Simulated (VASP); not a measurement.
# BN (P6_3/mmc) in VASP: further runs

Runs on BN. Level: PBEsol. Tasks: dielectric tensor, elastic constants.

Everything below comes from runs of VASP 6.6.1. Logs are shortened: lines on timing, memory, paths and dates and some standing lists are left out, and cuts for length are marked.

### 1 The cell of the first run

It takes space group P6_3/mmc (No. 194, hexagonal). Conventional cell: a = 2.498 Å, b = 2.498 Å, c = 6.636 Å, α = 90.00°, β = 90.00°, γ = 120.00°. N (site symmetry -6m2) has 3 B at 1.44 Å within 1.9 Å. Within 1.9 Å of B (site symmetry -6m2) lie 3 N at 1.44 Å.

### 2 Dielectric tensor, PBEsol

File INCAR:

```
SYSTEM = BN
ALGO     = Normal         ! electronic algorithm
EDIFF    = 1E-8           ! SCF threshold, eV
ENCUT    = 520            ! plane-wave cutoff, eV
GGA      = PS             ! functional
ISIF     = 2              ! what is computed and relaxed
ISMEAR   = 0              ! smearing method
LASPH    = .TRUE.         ! aspherical terms in the spheres
LCHARG   = .FALSE.        ! write CHGCAR
LEPSILON = .TRUE.         ! dielectric tensor by DFPT
LREAL    = .FALSE.        ! projectors in reciprocal space
LWAVE    = .FALSE.        ! write WAVECAR
NELM     = 80             ! most SCF steps
PREC     = Accurate       ! precision mode
SIGMA    = 0.01           ! smearing width, eV
```

File KPOINTS:

```
k-points
0
G
  12 12 4
  0 0 0
```

File POSCAR:

```
BN
1.0
    2.4982400000      0.0000000000      0.0000000000
   -1.2491200000      2.1635393048      0.0000000000
    0.0000000000      0.0000000000      6.6357000000
N B
2 2
Direct
    0.6666666667      0.3333333333      0.2500000000
    0.3333333333      0.6666666667      0.7500000000
    0.6666666667      0.3333333333      0.7500000000
    0.3333333333      0.6666666667      0.2500000000
```

Potentials or basis: VASP PAW PBE potentials, release 64 (N, B).

Started as:

```
$ cat potpaw_PBE.64/N/POTCAR potpaw_PBE.64/B/POTCAR > POTCAR
$ mpirun -np 1 vasp_std > vasp.out
```

OUTCAR:

```text
SYSTEM = BN
   EDIFF = 1E-8
   ENCUT = 520
   GGA = PS
   ISIF = 2
   ISMEAR = 0
   LASPH = .TRUE.
   LEPSILON = .TRUE.
   LREAL = .FALSE.
   NELM = 80
   PREC = Accurate

 ion  position               nearest neighbor table
   1  0.667  0.333  0.250-   4 1.44   4 1.44   4 1.44
   2  0.333  0.667  0.750-   3 1.44   3 1.44   3 1.44
   3  0.667  0.333  0.750-   2 1.44   2 1.44   2 1.44
   4  0.333  0.667  0.250-   1 1.44   1 1.44   1 1.44

  LATTYP: Found a hexagonal cell.
 ALAT       =     2.4982400000
 C/A-ratio  =     2.6561499296

  Lattice vectors:

 A1 = (   2.4982400000,   0.0000000000,   0.0000000000)
 A2 = (  -1.2491200000,   2.1635393048,   0.0000000000)
 A3 = (   0.0000000000,   0.0000000000,   6.6357000000)

Analysis of symmetry for initial positions (statically):
=====================================================================
 Subroutine PRICEL returns:
 Original cell was already a primitive cell.

 Routine SETGRP: Setting up the symmetry group for a
 hexagonal supercell.

 Subroutine GETGRP returns: Found 24 space group operations
 (whereof 12 operations were pure point group operations)
 out of a pool of 24 trial point group operations.

The static configuration has the point symmetry D_3d.
 The point group associated with its full space group is D_6h.

Analysis of symmetry for dynamics (positions and initial velocities):
=====================================================================
 Subroutine PRICEL returns:
 Original cell was already a primitive cell.

 Routine SETGRP: Setting up the symmetry group for a
 hexagonal supercell.

 Subroutine GETGRP returns: Found 24 space group operations
 (whereof 12 operations were pure point group operations)
 out of a pool of 24 trial point group operations.

The dynamic configuration has the point symmetry D_3d.
 The point group associated with its full space group is D_6h.

 Subroutine INISYM returns: Found 24 space group operations
 (whereof 12 operations are pure point group operations),
 and found     1 'primitive' translations

----------------------------------------------------------------------------------------

                                     Primitive cell

  volume of cell :      35.8662

  direct lattice vectors                    reciprocal lattice vectors
     2.498240000  0.000000000  0.000000000     0.400281798  0.231102804  0.000000000
    -1.249120000  2.163539305  0.000000000     0.000000000  0.462205608  0.000000000
     0.000000000  0.000000000  6.635700000     0.000000000  0.000000000  0.150700002

  length of vectors
     2.498240000  2.498240000  6.635700000     0.462205608  0.462205608  0.150700002

  position of ions in fractional coordinates (direct lattice)
     0.666666667  0.333333333  0.250000000
     0.333333333  0.666666667  0.750000000
     0.666666667  0.333333333  0.750000000
     0.333333333  0.666666667  0.250000000

  ion indices of the primitive-cell ions
   primitive index   ion index
                 1           1
                 2           2
                 3           3
                 4           4

----------------------------------------------------------------------------------------

 KPOINTS: k-points

Automatic generation of k-mesh.
 Grid dimensions read from file:
 generate k-points for:   12   12    4

 Generating k-lattice:

  Cartesian coordinates                     Fractional coordinates (reciprocal lattice)
     0.033356817  0.019258567  0.000000000     0.083333333 -0.000000000  0.000000000
     0.000000000  0.038517134  0.000000000     0.000000000  0.083333333  0.000000000
     0.000000000  0.000000000  0.037675000     0.000000000  0.000000000  0.250000000

  Length of vectors
     0.038517134  0.038517134  0.037675000
[... 94 lines left out ...]

 number of electron      15.9999997 magnetization

 E-fermi :   2.3127     XC(G=0): -10.3220

 val. band max:        2.2232965486   @ k =   0.3333   0.3333   0.5000
 cond. band min:       6.4023010477   @ k =   0.5000   0.0000   0.0000
 fundamental gap:      4.1790044991
 Fermi energy:         2.3126828458

 k-point     1 :       0.0000    0.0000    0.0000
  band No.  band energies     occupation
      1     -15.5778      2.00000
      2     -15.2728      2.00000
      3      -4.1062      2.00000
      4      -1.9233      2.00000
      5       0.9265      2.00000
      6       0.9265      2.00000
      7       0.9641      2.00000
      8       0.9641      2.00000
      9       7.2819      0.00000
     10      12.4335      0.00000
     11      13.7874      0.00000
     12      13.7876      0.00000
[... 331 lines left out ...]
 k-point    24 :       0.3333    0.0000    0.2500
  band No.  band energies     occupation
      1     -13.5361      2.00000
      2     -13.3815      2.00000
      3      -4.6738      2.00000
      4      -4.6141      2.00000
      5      -1.3511      2.00000
      6      -1.3070      2.00000
      7      -1.0321      2.00000
      8       0.2168      2.00000
      9       9.0217      0.00000
     10       9.6190      0.00000
     11      11.0949      0.00000
     12      12.4544      0.00000

 [... further k-points ...]

  FORCE on cell =-STRESS in cart. coord.  units (eV):
  Direction    XX          YY          ZZ          XY          YZ          ZX
  --------------------------------------------------------------------------------------
  -------------------------------------------------------------------------------------
  Total        0.7364478      0.7364478      0.1771066      0.0000000     -0.0000000     -0.0000000
  in kB       32.8978019     32.8978019      7.9115133      0.0000000     -0.0000000     -0.0000000
  external PRESSURE =      24.5690390 kB  Pullay stress =       0.0000000 kB

 VOLUME and BASIS-vectors are now :
 -----------------------------------------------------------------------------
  energy-cutoff  :      520.00
  volume of cell :       35.87
      direct lattice vectors                 reciprocal lattice vectors
     2.498240000  0.000000000  0.000000000     0.400281798  0.231102804  0.000000000
    -1.249120000  2.163539305  0.000000000     0.000000000  0.462205608  0.000000000
     0.000000000  0.000000000  6.635700000     0.000000000  0.000000000  0.150700002

 POSITION                                       TOTAL-FORCE (eV/Angst)
 -----------------------------------------------------------------------------------
      1.24912      0.72118      1.65892         0.000000      0.000000      0.000000
     -0.00000      1.44236      4.97677         0.000000      0.000000      0.000000
      1.24912      0.72118      4.97677        -0.000000     -0.000000      0.000000
     -0.00000      1.44236      1.65892         0.000000      0.000000      0.000000
 -----------------------------------------------------------------------------------
    total drift:                                0.000000     -0.000000      0.000000

  FREE ENERGIE OF THE ION-ELECTRON SYSTEM (eV)
  ---------------------------------------------------
  free  energy   TOTEN  =       -36.5629181966 eV

  energy  without entropy=      -36.5629181966  energy(sigma->0) =      -36.56291820

 HEAD OF MICROSCOPIC STATIC DIELECTRIC TENSOR (INDEPENDENT PARTICLE, excluding Hartree and local field effects)
 ------------------------------------------------------
           4.928316     0.000000    -0.000000
           0.000000     4.928316     0.000000
           0.000000     0.000000     3.084064
 ------------------------------------------------------

 Free energy of the ion-electron system (eV)
  ---------------------------------------------------
  ---------------------------------------------------
  free energy    TOTEN  =        -0.39939620 eV

  energy without entropy =       -0.39939620

------------------------ aborting loop because EDIFF is reached ----------------------------------------

--------------------------------------- Ionic step        2  -------------------------------------------

------------------------ aborting loop because EDIFF is reached ----------------------------------------

--------------------------------------- Ionic step        3  -------------------------------------------

 Free energy of the ion-electron system (eV)
  ---------------------------------------------------
  ---------------------------------------------------
  free energy    TOTEN  =        -0.19053008 eV

  energy without entropy =       -0.19053008

------------------------ aborting loop because EDIFF is reached ----------------------------------------

 PIEZOELECTRIC TENSOR FIELD DIRECTION 3  (e Angst)
 -----------------------------------------------------------------------------
    -0.00026  0.00000  0.00000           ( -0.00000  0.00000  0.00000)
     0.00000 -0.00026 -0.00000           (  0.00000 -0.00000 -0.00000)
    -0.00000  0.00000  0.00023           (  0.00000 -0.00000 -0.00001)

 PIEZOELECTRIC TENSOR FIELD DIRECTION 3  (C/m^2)
 -----------------------------------------------------------------------------
    -0.00012  0.00000  0.00000
     0.00000 -0.00012 -0.00000
    -0.00000  0.00000  0.00010

 MACROSCOPIC STATIC DIELECTRIC TENSOR (including local field effects in DFT)
 ------------------------------------------------------
           4.809800     0.000000    -0.000000
           0.000000     4.809800     0.000000
           0.000000     0.000000     2.742469
 ------------------------------------------------------

 PIEZOELECTRIC TENSOR (including local field effects)  for field in x, y, z        (e  Angst)
          XX          YY          ZZ          XY          YZ          ZX
  --------------------------------------------------------------------------------
  x     0.00000     0.00000     0.00000     0.00000     0.00000     0.00000
  y     0.00000     0.00000     0.00000     0.00000     0.00000     0.00000
  z     0.00000     0.00000     0.00000     0.00000     0.00000     0.00000

 PIEZOELECTRIC TENSOR (including local field effects)  for field in x, y, z        (C/m^2)
          XX          YY          ZZ          XY          YZ          ZX
  --------------------------------------------------------------------------------
  x     0.00000     0.00000     0.00000     0.00000     0.00000     0.00000
  y     0.00000     0.00000     0.00000     0.00000     0.00000     0.00000
  z     0.00000     0.00000     0.00000     0.00000     0.00000     0.00000

 BORN EFFECTIVE CHARGES (including local field effects) (in |e|, cummulative output)
 ---------------------------------------------------------------------------------
 ion    1
    1    -2.70653     0.00000     0.00000
    2     0.00000    -2.70653     0.00000
    3    -0.00000     0.00000    -0.74872
 ion    2
    1    -2.70653     0.00000     0.00000
    2     0.00000    -2.70653     0.00000
    3     0.00000     0.00000    -0.74872
 ion    3
    1     2.70653     0.00000     0.00000
    2     0.00000     2.70653     0.00000
    3    -0.00000     0.00000     0.74872
 ion    4
    1     2.70653     0.00000     0.00000
    2     0.00000     2.70653     0.00000
    3    -0.00000     0.00000     0.74872
```

Run time: 2.3 min. Hardware: 1 thread of Intel Xeon Platinum 8559C (Emerald Rapids), shared host; peak memory 0.27 GiB.

Results:

```yaml
Band_gap_on_the_k_mesh: 4.18 eV (least direct gap 4.60 eV)
Electronic_dielectric_tensor_diagonal: 4.81, 4.81, 2.74
Born_charges_mean_of_the_diagonal: N -2.05; B +2.05 e
```

Levels at points of the mesh, in eV from the valence-band top:
| k point | band 4 | band 5 | band 6 | band 7 | band 8 | band 9 | band 10 | band 11 | band 12 |
| --- | --- | --- | --- | --- | --- | --- | --- | --- | --- |
| (0.00, 0.00, 0.00) | -4.15 | -1.30 | -1.30 | -1.26 | -1.26 | 5.06 | 10.21 | 11.56 | 11.56 |
| (0.50, 0.00, 0.00) | -8.88 | -4.14 | -4.08 | -1.47 | -0.44 | 4.18 | 5.61 | 9.51 | 9.97 |
| (0.00, 0.00, 0.50) | -5.37 | -1.28 | -1.28 | -1.28 | -1.28 | 7.48 | 7.48 | 11.63 | 11.63 |
| (0.50, 0.00, 0.50) | -8.92 | -4.11 | -4.11 | -0.93 | -0.93 | 4.66 | 4.66 | 9.93 | 9.93 |

Electronic dielectric tensor:
```
4.81 0.00 0.00
0.00 4.81 0.00
0.00 0.00 2.74
```

Born effective charge tensors (e):
atom 1, N
```
-2.71  0.00  0.00
 0.00 -2.71  0.00
 0.00  0.00 -0.75
```
atom 2, N
```
-2.71  0.00  0.00
 0.00 -2.71  0.00
 0.00  0.00 -0.75
```
atom 3, B
```
2.71 0.00 0.00
0.00 2.71 0.00
0.00 0.00 0.75
```
atom 4, B
```
2.71 0.00 0.00
0.00 2.71 0.00
0.00 0.00 0.75
```

Caveat: the PAW data sets were made with another functional, which shifts forces and pressure a little; this functional lacks dispersion, which binds layers or chains, so the pressure and a relaxed spacing across them are unreliable.

### 3 Elastic constants, PBEsol

File INCAR:

```
  PREC = Accurate
  ENCUT = 600
  EDIFF = 1E-8
  ISMEAR = 0
  SIGMA = 0.01
  LREAL = False
  LASPH = True
  NELM = 80
  ALGO = Normal
  ISIF = 3
  LWAVE = False
  LCHARG = False
  GGA = PS
  NBANDS = 16
  IBRION = 6
  NFREE = 2
  POTIM = 0.015
  NSW = 1
```

File KPOINTS:

```
Automatic mesh
0
Gamma
  9 9 3
```

POSCAR is that of step 2.

Potentials or basis: VASP PAW PBE potentials, release 64 (N, B).

Started as:

```
$ cat potpaw_PBE.64/N/POTCAR potpaw_PBE.64/B/POTCAR > POTCAR
$ mpirun -np 1 vasp_std > vasp.out
```

It took 4.3 min on 1 thread of Intel Xeon Platinum 8559C (Emerald Rapids), shared host; peak memory 0.23 GiB.

The run converged. Its results:

```
Voigt bulk modulus                                      : 250 GPa
Highest phonon frequency at Γ, LO-TO splitting left out : 1375 cm⁻¹
```

Phonon frequencies in cm⁻¹ (negative: imaginary):
```tsv
q point	frequencies
(0.000, 0.000, 0.000)	0 0 0 44 44 103 740 791 1375 1375 1375 1375
```

Elastic tensor in Voigt notation (GPa, in the Cartesian axes of the cell as first typed):
```
892 216   3   0   0   0
216 892   3   0   0   0
  3   3  22   0   0   0
  0   0   0   3   0   0
  0   0   0   0   3   0
  0   0   0   0   0 338
```

Clamped-ion elastic tensor (GPa):
```
933 175   3   0   0   0
175 933   3   0   0   0
  3   3  22   0   0   0
  0   0   0   3   0   0
  0   0   0   0   3   0
  0   0   0   0   0 379
```

Note on the elastic constants: the pressures along x, y and z are 3.1, 3.1 and 0.68 GPa, from OUTCAR's first "in kB" line. That line isn't among those quoted here. With IBRION = 6, VASP's tables follow a convention in which the nine constants of the upper-left block (C11, C12, …, C33) lack the cell's pressure, while stability, moduli and sound speeds follow from the slopes of stress against strain, which include it. So each of those nine had the mean of the pressures along its two axes added, and the others, such as C44, are unchanged. For a stress that isn't hydrostatic this is approximate, and the constants may still be off by about 2.4 GPa. That makes C11 892 GPa in place of 889, and the Voigt bulk modulus 250 GPa in place of 248.

Caveat: the cell is under stress, which shifts elastic constants; the PAW data sets were made with another functional, which shifts forces and pressure a little; this functional lacks dispersion, which binds layers or chains, so the pressure and a relaxed spacing across them are unreliable.
